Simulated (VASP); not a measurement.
# Rb2LaMnF6 (Fm-3m) in VASP: single point with r2SCAN

Aim: the single point of Rb2LaMnF6 with r2SCAN.

All numbers are computed with VASP 6.6.1; they aren't measurements. Logs are shortened: lines on timing, memory, paths and dates and some standing lists are left out, and cuts for length are marked.

## 1. The cell of the first run

The structure is cubic, space group Fm-3m (No. 225). The conventional cell has a = 8.561 Å, b = 8.561 Å, c = 8.561 Å, α = 90.00°, β = 90.00°, γ = 90.00°. Within 2.6 Å of Mn (site symmetry m-3m) lie 6 F at 1.96 Å. Within 2.6 Å of F (site symmetry 4mm) lie 1 Mn at 1.96 Å and 1 La at 2.33 Å. Within 4.0 Å of Rb (site symmetry -43m) lie 12 F at 3.03 Å and 4 Mn at 3.71 Å and 4 La at 3.71 Å. La (site symmetry m-3m) has 6 F at 2.33 Å within 3.1 Å.

## 2. Single point, r2SCAN

POSCAR reads:

```
Rb2LaMnF6
1.0
    0.0000000000      4.2802970000      4.2802970000
    4.2802970000      0.0000000000      4.2802970000
    4.2802970000      4.2802970000      0.0000000000
Mn F Rb La
1 6 2 1
Direct
    0.0000000000      0.0000000000      0.0000000000
    0.7716000000      0.2284000000      0.2284000000
    0.2284000000      0.7716000000      0.2284000000
    0.2284000000      0.7716000000      0.7716000000
    0.7716000000      0.2284000000      0.7716000000
    0.2284000000      0.2284000000      0.7716000000
    0.7716000000      0.7716000000      0.2284000000
    0.2500000000      0.2500000000      0.2500000000
    0.7500000000      0.7500000000      0.7500000000
    0.5000000000      0.5000000000      0.5000000000
```

INCAR.step1 reads:

```
SYSTEM = Rb2LaMnF6
ALGO = Normal ; EDIFF = 1E-4
ENCUT = 520 ; GGA = PE
ISMEAR = -1 ; LASPH = .True.
LCHARG = .False. ; LREAL = .False.
LWAVE = .True. ; NBANDS = 53
NELM = 100 ; PREC = Accurate
SIGMA = 0.0745
```

INCAR.step2 reads:

```
SYSTEM = Rb2LaMnF6
ALGO = Normal ; EDIFF = 1E-7
ENCUT = 520 ; ISIF = 2
ISMEAR = -1 ; ISTART = 1
LASPH = .True. ; LCHARG = .False.
LMIXTAU = .True. ; LREAL = .False.
LWAVE = .False. ; METAGGA = R2SCAN
NBANDS = 53 ; NELM = 100
PREC = Accurate ; SIGMA = 0.0745
```

KPOINTS reads:

```
k-points
0
Gamma
  7 7 7
  0 0 0
```

Potentials or basis: VASP PAW PBE potentials, release 64 (Mn_pv, F, Rb_sv, La).

On the command line:

```bash
> cat potpaw_PBE.64/Mn_pv/POTCAR potpaw_PBE.64/F/POTCAR potpaw_PBE.64/Rb_sv/POTCAR potpaw_PBE.64/La/POTCAR > POTCAR
> cp INCAR.step1 INCAR
> mpirun -np 1 vasp_std > vasp.out
> cp INCAR.step2 INCAR
> mpirun -np 1 vasp_std > vasp.out
```

OUTCAR:

```text
SYSTEM = Rb2LaMnF6
   EDIFF = 1E-7
   ENCUT = 520
   ISIF = 2
   ISMEAR = -1
   ISTART = 1
   LASPH = .True.
   LREAL = .False.
   METAGGA = R2SCAN
   NELM = 100
   PREC = Accurate

 ion  position               nearest neighbor table
   1  0.000  0.000  0.000-   2 1.96   3 1.96   4 1.96   5 1.96   6 1.96   7 1.96   9 3.71   9 3.71
                             9 3.71   8 3.71   8 3.71   8 3.71   9 3.71   8 3.71
   2  0.772  0.228  0.228-   1 1.96  10 2.33   9 3.03   8 3.03   9 3.03   8 3.03
   3  0.228  0.772  0.228-   1 1.96  10 2.33   9 3.03   8 3.03   9 3.03   8 3.03
   4  0.228  0.772  0.772-   1 1.96  10 2.33   9 3.03   9 3.03   8 3.03   8 3.03
   5  0.772  0.228  0.772-   1 1.96  10 2.33   9 3.03   9 3.03   8 3.03   8 3.03
   6  0.228  0.228  0.772-   1 1.96  10 2.33   9 3.03   8 3.03   9 3.03   8 3.03
   7  0.772  0.772  0.228-   1 1.96  10 2.33   9 3.03   9 3.03   8 3.03   8 3.03
   8  0.250  0.250  0.250-   2 3.03   5 3.03   7 3.03   3 3.03   4 3.03   7 3.03   4 3.03   5 3.03
                             6 3.03   2 3.03   3 3.03   6 3.03   1 3.71   1 3.71   1 3.71  10 3.71
   9  0.750  0.750  0.750-   4 3.03   5 3.03   7 3.03   2 3.03   3 3.03   7 3.03   2 3.03   5 3.03
                             6 3.03   3 3.03   4 3.03   6 3.03  10 3.71  10 3.71   1 3.71  10 3.71
  10  0.500  0.500  0.500-   2 2.33   3 2.33   4 2.33   5 2.33   6 2.33   7 2.33   8 3.71   8 3.71
                             8 3.71   9 3.71   9 3.71   9 3.71   9 3.71   8 3.71

  LATTYP: Found a face centered cubic cell.
 ALAT       =     8.5605940000

  Lattice vectors:

 A1 = (   0.0000000000,   4.2802970000,   4.2802970000)
 A2 = (   4.2802970000,   0.0000000000,   4.2802970000)
 A3 = (   4.2802970000,   4.2802970000,   0.0000000000)

Analysis of symmetry for initial positions (statically):
=====================================================================
 Subroutine PRICEL returns:
 Original cell was already a primitive cell.

 Routine SETGRP: Setting up the symmetry group for a
 face centered cubic supercell.

 Subroutine GETGRP returns: Found 48 space group operations
 (whereof 48 operations were pure point group operations)
 out of a pool of 48 trial point group operations.

The static configuration has the point symmetry O_h .

Analysis of symmetry for dynamics (positions and initial velocities):
=====================================================================
 Subroutine PRICEL returns:
 Original cell was already a primitive cell.

 Routine SETGRP: Setting up the symmetry group for a
 face centered cubic supercell.

 Subroutine GETGRP returns: Found 48 space group operations
 (whereof 48 operations were pure point group operations)
 out of a pool of 48 trial point group operations.

The dynamic configuration has the point symmetry O_h .

 Subroutine INISYM returns: Found 48 space group operations
 (whereof 48 operations are pure point group operations),
 and found     1 'primitive' translations

----------------------------------------------------------------------------------------

                                     Primitive cell

  volume of cell :     156.8381

  direct lattice vectors                    reciprocal lattice vectors
     0.000000000  4.280297000  4.280297000    -0.116814324  0.116814324  0.116814324
     4.280297000  0.000000000  4.280297000     0.116814324 -0.116814324  0.116814324
     4.280297000  4.280297000  0.000000000     0.116814324  0.116814324 -0.116814324

  length of vectors
     6.053254068  6.053254068  6.053254068     0.202328344  0.202328344  0.202328344

  position of ions in fractional coordinates (direct lattice)
     0.000000000  0.000000000  0.000000000
     0.771600000  0.228400000  0.228400000
     0.228400000  0.771600000  0.228400000
     0.228400000  0.771600000  0.771600000
     0.771600000  0.228400000  0.771600000
     0.228400000  0.228400000  0.771600000
     0.771600000  0.771600000  0.228400000
     0.250000000  0.250000000  0.250000000
     0.750000000  0.750000000  0.750000000
     0.500000000  0.500000000  0.500000000

  ion indices of the primitive-cell ions
   primitive index   ion index
                 1           1
                 2           2
                 3           3
                 4           4
                 5           5
                 6           6
                 7           7
                 8           8
                 9           9
                10          10

----------------------------------------------------------------------------------------

 KPOINTS: k-points

Automatic generation of k-mesh.
 Grid dimensions read from file:
 generate k-points for:    7    7    7

 Generating k-lattice:

  Cartesian coordinates                     Fractional coordinates (reciprocal lattice)
    -0.016687761  0.016687761  0.016687761     0.142857143  0.000000000  0.000000000
     0.016687761 -0.016687761  0.016687761     0.000000000  0.142857143  0.000000000
     0.016687761  0.016687761 -0.016687761     0.000000000  0.000000000  0.142857143

  Length of vectors
     0.028904049  0.028904049  0.028904049

  Shift w.r.t. Gamma in fractional coordinates (k-lattice)
     0.000000000  0.000000000  0.000000000

 Subroutine IBZKPT returns following result:
 ===========================================

 Found     20 irreducible k-points:

 Following reciprocal coordinates:
            Coordinates               Weight
  0.000000  0.000000  0.000000      1.000000
  0.142857  0.000000  0.000000      8.000000
  0.285714  0.000000  0.000000      8.000000
  0.428571  0.000000  0.000000      8.000000
  0.142857  0.142857  0.000000      6.000000
  0.285714  0.142857  0.000000     24.000000
[... 12 lines left out ...]
 -0.428571  0.428571  0.142857     24.000000
 -0.285714  0.428571  0.142857     24.000000
   k-points           NKPTS =     20   k-points in BZ     NKDIM =     20   number of bands    NBANDS=     53
   number of dos      NEDOS =    301   number of ions     NIONS =     10
   total plane-waves  NPLWV = 110592
   dimension x,y,z NGX =    48 NGY =   48 NGZ =   48
   dimension x,y,z NGXF=    96 NGYF=   96 NGZF=   96
   ions per type =               1   6   2   1
   NGX,Y,Z   is equivalent  to a cutoff of  13.18, 13.18, 13.18 a.u.
   NGXF,Y,Z  is equivalent  to a cutoff of  26.37, 26.37, 26.37 a.u.
 SYSTEM =  Rb2LaMnF6
   PREC   = accura    normal or accurate (medium, high low for compatibility)
   ISTART =      1    job   : 0-new  1-cont  2-samecut
   ICHARG =      0    charge: 1-file 2-atom 10-const
   ISPIN  =      1    spin polarized calculation?
   LNONCOLLINEAR =      F non collinear calculations
   LSORBIT =      F    spin-orbit coupling
   LASPH  =      T    aspherical Exc in radial PAW
   ENCUT  =  520.0 eV  38.22 Ry    6.18 a.u.  11.26 11.26 11.26*2*pi/ulx,y,z
   NELM   =    100;   NELMIN=  2; NELMDL=  0     # of ELM steps
   EDIFF  = 0.1E-06   stopping-criterion for ELM
   LREAL  =      F    real-space projection
   EDIFFG = 0.1E-05   stopping-criterion for IOM
   NSW    =      0    number of steps for IOM
   IBRION =     -1    ionic relax: 0-MD 1-quasi-New 2-CG
   NFREE  =      0    steps in history (QN), initial steepest desc. (CG)
   ISIF   =      2    stress and relaxation
   ISYM   =      2    0-nonsym 1-usesym 2-fastsym
   POTIM  = 0.5000    time-step for ionic-motion
   TEBEG  =    0.0;   TEEND  =   0.0 temperature during run
   PSTRESS=    0.0 pullay stress
   NELECT =      84.0000    total number of electrons
   NUPDOWN=      -1.0000    fix difference up-down
   EMIN   =  10.00;   EMAX   =-10.00  energy-range for DOS
   EFERMI =   0.00;   METHOD = LEGACY
   ISMEAR =    -1;   SIGMA  =   0.07  broadening in eV -4-tet -1-fermi 0-gaus
   EFERMI_NEDOS =   21; number of points for ismear=-14 and -15
   IALGO  =     38    algorithm
   IMIX   =      4    mixing-type and parameters
     AMIX     =   0.40;   BMIX     =  1.00
     AMIX_MAG =   1.60;   BMIX_MAG =  1.00
  volume/ion in A,a.u.               =      15.68       105.84
  Fermi-wavevector in a.u.,A,eV,Ry     =   1.329487  2.512366 24.048775  1.767535
  Thomas-Fermi vector in A             =   2.458645
   LORBIT       =      0    0 simple, 1 ext, 2 COOP (PROOUT), +10 PAW based schemes
   METAGGA = R2SCAN    functional components
   LHFCALC =     F    Hartree Fock is set to
   AEXX    =    0.0000 exact exchange contribution
   IVDW    =     0    specifies the selected vdW correction
   LEPSILON=     F    determine dielectric tensor
   LRPA    =     F    only Hartree local field effects (RPA)
 non-spin polarized calculation
  energy-cutoff  :      520.00
  volume of cell :      156.84
 maximum number of plane-waves:      4279
 NGX is ok and might be reduce to    48
   NGX = 23   NGY = 23   NGZ = 23

 number of electron      83.9999968 magnetization

 Free energy of the ion-electron system (eV)
  ---------------------------------------------------
  ext. energy  EPLUGINS =         0.00000000
  ---------------------------------------------------
  free energy    TOTEN  =      -119.25182308 eV

  energy without entropy =     -119.23163839  energy(sigma->0) =     -119.24173074

 E-fermi :   7.1229     XC(G=0): -10.3014

 val. band max:        6.8816078807   @ k =   0.0000   0.0000   0.0000
 cond. band min:       7.1347235430   @ k =   0.1429   0.0000   0.0000
 fundamental gap:      0.2531156623
 Fermi energy:         7.1228763989

 k-point     1 :       0.0000    0.0000    0.0000
  band No.  band energies     occupation
      1     -41.9501      2.00000
      2     -41.9495      2.00000
      3     -41.9493      2.00000
      4     -28.9931      2.00000
      5     -24.2638      2.00000
      6     -24.1913      2.00000
[... 45 lines left out ...]
     52       8.3633      0.00000
     53       8.3634      0.00000

 k-point     2 :       0.1429    0.0000    0.0000
  band No.  band energies     occupation
      1     -41.9501      2.00000
      2     -41.9495      2.00000
      3     -41.9493      2.00000
      4     -28.9923      2.00000
      5     -24.2600      2.00000
      6     -24.1935      2.00000
[... 45 lines left out ...]
     52       8.2862      0.00000
     53       8.2866      0.00000

 k-point     3 :       0.2857    0.0000    0.0000
  band No.  band energies     occupation
      1     -41.9501      2.00000
      2     -41.9495      2.00000
      3     -41.9493      2.00000
      4     -28.9904      2.00000
      5     -24.2487      2.00000
      6     -24.2010      2.00000
[... 45 lines left out ...]
     52       8.1740      0.00000
     53       8.1932      0.00000
[... 841 lines left out ...]
 k-point    19 :      -0.4286    0.4286    0.1429
  band No.  band energies     occupation
      1     -41.9501      2.00000
      2     -41.9495      2.00000
      3     -41.9493      2.00000
      4     -28.9881      2.00000
      5     -24.2319      2.00000
      6     -24.2105      2.00000
[... 45 lines left out ...]
     52       8.1743      0.00000
     53       9.0032      0.00000

 k-point    20 :      -0.2857    0.4286    0.1429
  band No.  band energies     occupation
      1     -41.9501      2.00000
      2     -41.9495      2.00000
      3     -41.9493      2.00000
      4     -28.9880      2.00000
      5     -24.2231      2.00000
      6     -24.2190      2.00000
[... 45 lines left out ...]
     52       8.1638      0.00000
     53       9.0330      0.00000

------------------------ aborting loop because EDIFF is reached ----------------------------------------

  FORCE on cell =-STRESS in cart. coord.  units (eV):
  Direction    XX          YY          ZZ          XY          YZ          ZX
  --------------------------------------------------------------------------------------
  -------------------------------------------------------------------------------------
  Total        6.2047125      6.2047125      6.2047125      0.0000000      0.0000000     -0.0000000
  in kB       63.3841304     63.3841304     63.3841304      0.0000000      0.0000000     -0.0000000
  external PRESSURE =      63.3841304 kB  Pullay stress =       0.0000000 kB

 VOLUME and BASIS-vectors are now :
 -----------------------------------------------------------------------------
  energy-cutoff  :      520.00
  volume of cell :      156.84
      direct lattice vectors                 reciprocal lattice vectors
     0.000000000  4.280297000  4.280297000    -0.116814324  0.116814324  0.116814324
     4.280297000  0.000000000  4.280297000     0.116814324 -0.116814324  0.116814324
     4.280297000  4.280297000  0.000000000     0.116814324  0.116814324 -0.116814324

 POSITION                                       TOTAL-FORCE (eV/Angst)
 -----------------------------------------------------------------------------------
      0.00000      0.00000      0.00000         0.000000     -0.000000     -0.000000
      1.95524      4.28030      4.28030         0.781879     -0.000000     -0.000000
      4.28030      1.95524      4.28030         0.000000      0.781879     -0.000000
      6.60535      4.28030      4.28030        -0.781879     -0.000000     -0.000000
      4.28030      6.60535      4.28030         0.000000     -0.781879     -0.000000
      4.28030      4.28030      1.95524         0.000000     -0.000000      0.781879
      4.28030      4.28030      6.60535         0.000000     -0.000000     -0.781879
      2.14015      2.14015      2.14015        -0.000000     -0.000000     -0.000000
      6.42045      6.42045      6.42045         0.000000     -0.000000     -0.000000
      4.28030      4.28030      4.28030         0.000000     -0.000000     -0.000000
 -----------------------------------------------------------------------------------
    total drift:                                0.000000     -0.000000     -0.000000

  FREE ENERGIE OF THE ION-ELECTRON SYSTEM (eV)
  ---------------------------------------------------
  free  energy   TOTEN  =      -119.2518230800 eV

  energy  without entropy=     -119.2316383905  energy(sigma->0) =     -119.24173074
```

Wall time 23 min (1 thread of Intel Xeon Platinum 8259CL at 2.50GHz (Skylake/Cascade Lake), shared host); peak memory 0.48 GiB.

Results:

* Free energy: -119.2518 eV
* Pressure: 6.3 GPa
* Largest force: 0.782 eV/Å

Forces on the atoms (eV/Å):
```
Mn   0.000  0.000  0.000
F    0.782  0.000  0.000
F    0.000  0.782  0.000
F   -0.782  0.000  0.000
F    0.000 -0.782  0.000
F    0.000  0.000  0.782
F    0.000  0.000 -0.782
Rb   0.000  0.000  0.000
Rb   0.000  0.000  0.000
La   0.000  0.000  0.000
```

Caveat: the cell stands under pressure; the PAW data sets were made with another functional, which shifts forces and pressure a little; spin-orbit coupling is left out, which moves the levels of the heavy elements; the run has no spin polarisation; semilocal functionals often make such compounds metallic where correlation or magnetic order opens a gap, which also shifts bond lengths. Spin polarisation is off, so any magnetic state and its effect on volume and gap are missing.
